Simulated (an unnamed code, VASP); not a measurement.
**BeCu2SnS4: VASP beside the unnamed code**

```
Cu Be Sn S
1.0
    -2.65315    2.65315    5.21759
     2.65315   -2.65315    5.21759
     2.65315    2.65315   -5.21759
Cu Be Sn S
2 1 1 4
Direct
  0.00000 0.00000 0.00000
  0.75000 0.25000 0.50000
  0.25000 0.75000 0.50000
  0.50000 0.50000 0.00000
  0.11623 0.63940 0.02925
  0.36060 0.38986 0.47683
  0.61014 0.08697 0.97075
  0.91303 0.88377 0.52317
```

Alike in both runs: task single point; functional PBE; k mesh 8 × 8 × 8; no spin polarisation.

|  | VASP | unnamed code |
| --- | --- | --- |
| version | VASP 6.6.1 | unnamed code |
| potentials or method | VASP PAW PBE potentials, release 64 (Cu, Be, Sn_d, S) | plane waves, PAW |
| plane-wave cutoff (eV) | 520 | 420 |
| occupations | gaussian, width 0.01 eV | fixed |
| valence electrons in the cell | 62 | 78 |

```csv
,VASP,unnamed code,unnamed code less VASP
gap on the k mesh at the Fermi level (eV),0.64,0.61,-0.028
pressure (GPa),2.1,2.0,-0.08
"traceless stress, the component that is largest in VASP (GPa)",0.05,0.06,+0.012
rms of the force components (eV/Å),0.084,0.092,+0.0085
```

Atom by atom the forces differ by 0.015 eV/Å (rms over components). VASP's potentials hold 62 valence electrons a cell and the unnamed code's 78, so a difference there can come from the potentials and not from the codes.

Cost of the runs:

- unnamed code: 36 s of wall time on 2 threads of an Arm Neoverse V1, started by `dft run input.yaml --threads 2 --pin off --max-ram 3686MiB --backend cpu --events-out ev --progress --plain --runs-dir out`.

Each run was timed once on a shared host, so it is rough. A run may also have computed things that aren't shown. The unnamed code was a development build. These times show the scale of the cost.
